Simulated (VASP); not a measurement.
# Al in VASP: further runs

The runs below take Al through single point, with PBEsol.

Everything below comes from runs of VASP 6.6.1. Logs are shortened: lines on timing, memory, paths and dates and some standing lists are left out, and cuts for length are marked.

## 1. The cell of the first run

The structure is cubic, space group Im-3m (No. 229). Conventional cell: a = 3.117 Å, b = 3.117 Å, c = 3.117 Å, α = 90.00°, β = 90.00°, γ = 90.00°. Al (site symmetry m-3m) has 14 Al at 2.70 to 3.12 Å within 3.6 Å.

This isn't the form of Al at room conditions, which is fcc.

## 2. Single point, PBEsol

INCAR

```
PREC = Accurate ; ENCUT = 500
EDIFF = 1E-6 ; ISMEAR = 1
SIGMA = 0.05 ; LREAL = False
LASPH = True ; NELM = 120
ALGO = Normal ; ISIF = 2
LWAVE = False ; LCHARG = False
GGA = PS ; NBANDS = 8
GGA_COMPAT = False
```

KPOINTS

```
Automatic mesh
0
Gamma
  22 22 22
```

POSCAR

```
Al
1.0
   -1.5587357247      1.5587357247      1.5587357247
    1.5587357247     -1.5587357247      1.5587357247
    1.5587357247      1.5587357247     -1.5587357247
Al
1
Direct
    0.0000000000      0.0000000000      0.0000000000
```

Potentials or basis: VASP PAW PBE potentials, release 64 (Al).

Run with:

```console
$ cat potpaw_PBE.64/Al/POTCAR > POTCAR
$ mpirun -np 1 vasp_std > vasp.out
```

OUTCAR:

```text
PREC = Accurate
   ENCUT = 500
   EDIFF = 1E-6
   ISMEAR = 1
   LREAL = False
   LASPH = True
   NELM = 120
   ISIF = 2
   GGA = PS

 ion  position               nearest neighbor table
   1  0.000  0.000  0.000-

  LATTYP: Found a body centered cubic cell.
 ALAT       =     3.1174714494

  Lattice vectors:

 A1 = (  -1.5587357247,   1.5587357247,   1.5587357247)
 A2 = (   1.5587357247,  -1.5587357247,   1.5587357247)
 A3 = (   1.5587357247,   1.5587357247,  -1.5587357247)

Analysis of symmetry for initial positions (statically):
=====================================================================
 Subroutine PRICEL returns:
 Original cell was already a primitive cell.

 Routine SETGRP: Setting up the symmetry group for a
 body centered cubic supercell.

 Subroutine GETGRP returns: Found 48 space group operations
 (whereof 48 operations were pure point group operations)
 out of a pool of 48 trial point group operations.

The static configuration has the point symmetry O_h .

Analysis of symmetry for dynamics (positions and initial velocities):
=====================================================================
 Subroutine PRICEL returns:
 Original cell was already a primitive cell.

 Routine SETGRP: Setting up the symmetry group for a
 body centered cubic supercell.

 Subroutine GETGRP returns: Found 48 space group operations
 (whereof 48 operations were pure point group operations)
 out of a pool of 48 trial point group operations.

The dynamic configuration has the point symmetry O_h .

 Subroutine INISYM returns: Found 48 space group operations
 (whereof 48 operations are pure point group operations),
 and found     1 'primitive' translations

----------------------------------------------------------------------------------------

                                     Primitive cell

  volume of cell :      15.1488

  direct lattice vectors                    reciprocal lattice vectors
    -1.558735725  1.558735725  1.558735725     0.000000000  0.320772785  0.320772785
     1.558735725 -1.558735725  1.558735725     0.320772785  0.000000000  0.320772785
     1.558735725  1.558735725 -1.558735725     0.320772785  0.320772785  0.000000000

  length of vectors
     2.699809471  2.699809471  2.699809471     0.453641223  0.453641223  0.453641223

  position of ions in fractional coordinates (direct lattice)
     0.000000000  0.000000000  0.000000000

  ion indices of the primitive-cell ions
   primitive index   ion index
                 1           1

----------------------------------------------------------------------------------------

 KPOINTS: Automatic mesh

Automatic generation of k-mesh.
 Grid dimensions read from file:
 generate k-points for:   22   22   22

 Generating k-lattice:

  Cartesian coordinates                     Fractional coordinates (reciprocal lattice)
     0.000000000  0.014580581  0.014580581     0.045454545  0.000000000  0.000000000
     0.014580581  0.000000000  0.014580581     0.000000000  0.045454545  0.000000000
     0.014580581  0.014580581  0.000000000     0.000000000  0.000000000  0.045454545

  Length of vectors
     0.020620056  0.020620056  0.020620056

  Shift w.r.t. Gamma in fractional coordinates (k-lattice)
     0.000000000  0.000000000  0.000000000

 Subroutine IBZKPT returns following result:
 ===========================================

 Found    328 irreducible k-points:

 Following reciprocal coordinates:
            Coordinates               Weight
  0.000000  0.000000  0.000000      1.000000
  0.045455  0.000000  0.000000     12.000000
  0.090909  0.000000  0.000000     12.000000
  0.136364  0.000000  0.000000     12.000000
  0.181818  0.000000  0.000000     12.000000
  0.227273  0.000000  0.000000     12.000000
[... 16 lines left out ...]
  0.090909  0.090909  0.000000     24.000000
  0.136364  0.090909  0.000000     48.000000
 [... further k-points ...]
   k-points           NKPTS =    328   k-points in BZ     NKDIM =    328   number of bands    NBANDS=      8
   number of dos      NEDOS =    301   number of ions     NIONS =      1
   total plane-waves  NPLWV =   8000
   dimension x,y,z NGX =    20 NGY =   20 NGZ =   20
   dimension x,y,z NGXF=    40 NGYF=   40 NGZF=   40
   ions per type =               1
   NGX,Y,Z   is equivalent  to a cutoff of  12.32, 12.32, 12.32 a.u.
   NGXF,Y,Z  is equivalent  to a cutoff of  24.63, 24.63, 24.63 a.u.
 SYSTEM =  unknown system
   PREC   = accura    normal or accurate (medium, high low for compatibility)
   ISTART =      0    job   : 0-new  1-cont  2-samecut
   ICHARG =      2    charge: 1-file 2-atom 10-const
   ISPIN  =      1    spin polarized calculation?
   LNONCOLLINEAR =      F non collinear calculations
   LSORBIT =      F    spin-orbit coupling
   LASPH  =      T    aspherical Exc in radial PAW
   ENCUT  =  500.0 eV  36.75 Ry    6.06 a.u.   4.92  4.92  4.92*2*pi/ulx,y,z
   NELM   =    120;   NELMIN=  2; NELMDL= -5     # of ELM steps
   EDIFF  = 0.1E-05   stopping-criterion for ELM
   LREAL  =      F    real-space projection
   EDIFFG = 0.1E-04   stopping-criterion for IOM
   NSW    =      0    number of steps for IOM
   IBRION =     -1    ionic relax: 0-MD 1-quasi-New 2-CG
   NFREE  =      0    steps in history (QN), initial steepest desc. (CG)
   ISIF   =      2    stress and relaxation
   ISYM   =      2    0-nonsym 1-usesym 2-fastsym
   POTIM  = 0.5000    time-step for ionic-motion
   TEBEG  =    0.0;   TEEND  =   0.0 temperature during run
   PSTRESS=    0.0 pullay stress
   NELECT =       3.0000    total number of electrons
   NUPDOWN=      -1.0000    fix difference up-down
   EMIN   =  10.00;   EMAX   =-10.00  energy-range for DOS
   EFERMI =   0.00;   METHOD = LEGACY
   ISMEAR =     1;   SIGMA  =   0.05  broadening in eV -4-tet -1-fermi 0-gaus
   EFERMI_NEDOS =   21; number of points for ismear=-14 and -15
   IALGO  =     38    algorithm
   IMIX   =      4    mixing-type and parameters
     AMIX     =   0.40;   BMIX     =  1.00
     AMIX_MAG =   1.60;   BMIX_MAG =  1.00
  volume/ion in A,a.u.               =      15.15       102.23
  Fermi-wavevector in a.u.,A,eV,Ry     =   0.954237  1.803246 12.389024  0.910568
  Thomas-Fermi vector in A             =   2.082965
   LORBIT       =      0    0 simple, 1 ext, 2 COOP (PROOUT), +10 PAW based schemes
   GGA     = PS    functional components
   LHFCALC =     F    Hartree Fock is set to
   AEXX    =    0.0000 exact exchange contribution
   IVDW    =     0    specifies the selected vdW correction
   LEPSILON=     F    determine dielectric tensor
   LRPA    =     F    only Hartree local field effects (RPA)
 non-spin polarized calculation
 Methfessel and Paxton  Order N= 1 SIGMA  =   0.05
  energy-cutoff  :      500.00
  volume of cell :       15.15
 maximum number of plane-waves:       399
   NGX =  9   NGY =  9   NGZ =  9

 number of electron       3.0000000 magnetization

 Free energy of the ion-electron system (eV)
  ---------------------------------------------------
  ext. energy  EPLUGINS =         0.00000000
  ---------------------------------------------------
  free energy    TOTEN  =        -3.96115872 eV

  energy without entropy =       -3.96102663  energy(sigma->0) =       -3.96111469

 E-fermi :   8.9236     XC(G=0): -10.5767

 val. band max:        8.9224413285   @ k =   0.2273   0.2273   0.1364
 cond. band min:       8.9260032717   @ k =   0.2727   0.1364   0.0909
 fundamental gap:      0.0035619432
 Fermi energy:         8.9236399927

 k-point     1 :       0.0000    0.0000    0.0000
  band No.  band energies     occupation
      1      -2.8596      2.00000
      2      22.6429      0.00000
      3      22.6429      0.00000
      4      22.6429      0.00000
      5      24.8542      0.00000
      6      24.8542      0.00000
      7      24.8542      0.00000
      8      25.8365      0.00000

 k-point     2 :       0.0455    0.0000    0.0000
  band No.  band energies     occupation
      1      -2.7967      2.00000
      2      21.8814      0.00000
      3      22.2383      0.00000
      4      22.3682      0.00000
      5      24.4368      0.00000
      6      25.0302      0.00000
      7      25.2732      0.00000
      8      25.3630      0.00000

 k-point     3 :       0.0909    0.0000    0.0000
  band No.  band energies     occupation
      1      -2.6081      2.00000
      2      20.2025      0.00000
      3      21.4876      0.00000
      4      21.7145      0.00000
      5      23.6502      0.00000
      6      24.4761      0.00000
      7      25.5159      0.00000
      8      26.1895      0.00000

 k-point     4 :       0.1364    0.0000    0.0000
  band No.  band energies     occupation
      1      -2.2945      2.00000
      2      18.2535      0.00000
      3      20.7251      0.00000
      4      20.9301      0.00000
      5      22.8276      0.00000
      6      23.8656      0.00000
      7      25.9920      0.00000
      8      26.4550      0.00000

 k-point     5 :       0.1818    0.0000    0.0000
  band No.  band energies     occupation
      1      -1.8566      2.00000
      2      16.2715      0.00000
      3      20.0270      0.00000
      4      20.1492      0.00000
      5      22.0603      0.00000
      6      23.2966      0.00000
      7      26.5440      0.00000
      8      26.7964      0.00000
[... 177 lines left out ...]
 k-point    22 :       0.4545    0.0455    0.0000
  band No.  band energies     occupation
      1       3.8875      2.00000
      2       5.3732      2.00000
      3      16.4028      0.00000
      4      17.7486      0.00000
      5      19.8814      0.00000
      6      21.6724      0.00000
      7      30.0982      0.00000
      8      31.6701      0.00000

 k-point    23 :       0.0909    0.0909    0.0000
  band No.  band energies     occupation
      1      -2.1066      2.00000
      2      18.1939      0.00000
      3      18.5713      0.00000
      4      20.6501      0.00000
      5      23.6175      0.00000
      6      23.8466      0.00000
      7      26.2770      0.00000
      8      26.4669      0.00000

 k-point    24 :       0.1364    0.0909    0.0000
  band No.  band energies     occupation
      1      -1.6694      2.00000
      2      16.3785      0.00000
      3      17.6352      0.00000
      4      19.9619      0.00000
      5      23.0565      0.00000
      6      23.9536      0.00000
      7      26.1201      0.00000
      8      27.4473      0.00000

 [... further k-points ...]
[... 5 lines left out ...]
  --------------------------------------------------------------------------------------
  -------------------------------------------------------------------------------------
  Total        0.7658701      0.7658701      0.7658701     -0.0000000     -0.0000000      0.0000000
  in kB       81.0005957     81.0005957     81.0005957     -0.0000000     -0.0000000      0.0000000
  external PRESSURE =      81.0005957 kB  Pullay stress =       0.0000000 kB

 VOLUME and BASIS-vectors are now :
 -----------------------------------------------------------------------------
  energy-cutoff  :      500.00
  volume of cell :       15.15
      direct lattice vectors                 reciprocal lattice vectors
    -1.558735725  1.558735725  1.558735725     0.000000000  0.320772785  0.320772785
     1.558735725 -1.558735725  1.558735725     0.320772785  0.000000000  0.320772785
     1.558735725  1.558735725 -1.558735725     0.320772785  0.320772785  0.000000000

 POSITION                                       TOTAL-FORCE (eV/Angst)
 -----------------------------------------------------------------------------------
      0.00000      0.00000      0.00000         0.000000      0.000000      0.000000
 -----------------------------------------------------------------------------------
    total drift:                                0.000000      0.000000     -0.000000

  FREE ENERGIE OF THE ION-ELECTRON SYSTEM (eV)
  ---------------------------------------------------
  free  energy   TOTEN  =        -3.9611587171 eV

  energy  without entropy=       -3.9610266328  energy(sigma->0) =       -3.96111469
```

Wall time 40 s (1 thread of Intel Xeon (Emerald Rapids), shared host); peak memory 0.14 GiB.

Results:

```
Free energy            : -3.9612 eV
Pressure               : 8.1 GPa
Band gap on the k mesh : zero (an odd number of electrons rules out a gap without spin polarisation)
```

Caveat: the cell stands under pressure; the PAW data sets were made with another functional, which shifts forces and pressure a little.

## 3. Single point, PBEsol

This run uses another cell than the first one, of 16.12 Å³/atom.

INCAR

```
ALGO = Normal ; EDIFF = 1E-6
ENCUT = 500 ; GGA = PS
GGA_COMPAT = False ; ISIF = 2
ISMEAR = 1 ; LASPH = True
LCHARG = True ; LELF = True
LREAL = False ; LVHAR = True
LWAVE = False ; NBANDS = 8
NELM = 120 ; PREC = Accurate
SIGMA = 0.05
```

KPOINTS

```
k-points
0
Gamma
  22 22 22
```

POSCAR

```
Al
1.0
   -1.5755412762      1.5755412762      1.6230430638
    1.5755412762     -1.5755412762      1.6230430638
    1.5755412762      1.5755412762     -1.6230430638
Al
1
Direct
    0.0000000000      0.0000000000      0.0000000000
```

Potentials or basis: VASP PAW PBE potentials, release 64 (Al).

Run with:

```console
$ cat potpaw_PBE.64/Al/POTCAR > POTCAR
$ mpirun -np 1 vasp_std > vasp.out
```

OUTCAR:

```text
EDIFF = 1E-6
   ENCUT = 500
   GGA = PS
   ISIF = 2
   ISMEAR = 1
   LASPH = True
   LREAL = False
   NELM = 120
   PREC = Accurate

 ion  position               nearest neighbor table
   1  0.000  0.000  0.000-

  LATTYP: Found a body centered tetragonal cell.
 ALAT       =     3.1510825524
 C/A-ratio  =     1.0301495037

  Lattice vectors:

 A1 = (  -1.5755412762,   1.5755412762,   1.6230430638)
 A2 = (   1.5755412762,  -1.5755412762,   1.6230430638)
 A3 = (   1.5755412762,   1.5755412762,  -1.6230430638)
[... 434 lines left out ...]
  band No.  band energies     occupation
      1       2.2629      2.00000
      2       6.0255      2.00000
      3      15.8331      0.00000
      4      16.9056      0.00000
      5      19.1643      0.00000
      6      20.6151      0.00000
      7      27.3426      0.00000
      8      30.0876      0.00000

 [... further k-points ...]
[... 5 lines left out ...]
  --------------------------------------------------------------------------------------
  -------------------------------------------------------------------------------------
  Total        0.2101690      0.2101690      0.2321121      0.0000000     -0.0000000      0.0000000
  in kB       20.8943832     20.8943832     23.0759096      0.0000000     -0.0000000      0.0000000
  external PRESSURE =      21.6215586 kB  Pullay stress =       0.0000000 kB

 VOLUME and BASIS-vectors are now :
 -----------------------------------------------------------------------------
  energy-cutoff  :      500.00
  volume of cell :       16.12
      direct lattice vectors                 reciprocal lattice vectors
    -1.575541276  1.575541276  1.623043064     0.000000000  0.317351254  0.308063299
     1.575541276 -1.575541276  1.623043064     0.317351254  0.000000000  0.308063299
     1.575541276  1.575541276 -1.623043064     0.317351254  0.317351254  0.000000000

 POSITION                                       TOTAL-FORCE (eV/Angst)
 -----------------------------------------------------------------------------------
      0.00000      0.00000      0.00000        -0.000000      0.000000     -0.000000
 -----------------------------------------------------------------------------------
    total drift:                                0.000000      0.000000     -0.000000

  FREE ENERGIE OF THE ION-ELECTRON SYSTEM (eV)
  ---------------------------------------------------
  free  energy   TOTEN  =        -3.9924122297 eV

  energy  without entropy=       -3.9923941124  energy(sigma->0) =       -3.99240619
```

It took 48 s on 1 thread of Intel Xeon 8481C, shared host; peak memory 0.19 GiB.

What came out:

```yaml
Free_energy: -3.9924 eV
Pressure: 2.2 GPa
Band_gap_on_the_k_mesh: zero (an odd number of electrons rules out a gap without spin polarisation)
```

Caveat: the PAW data sets were made with another functional, which shifts forces and pressure a little.
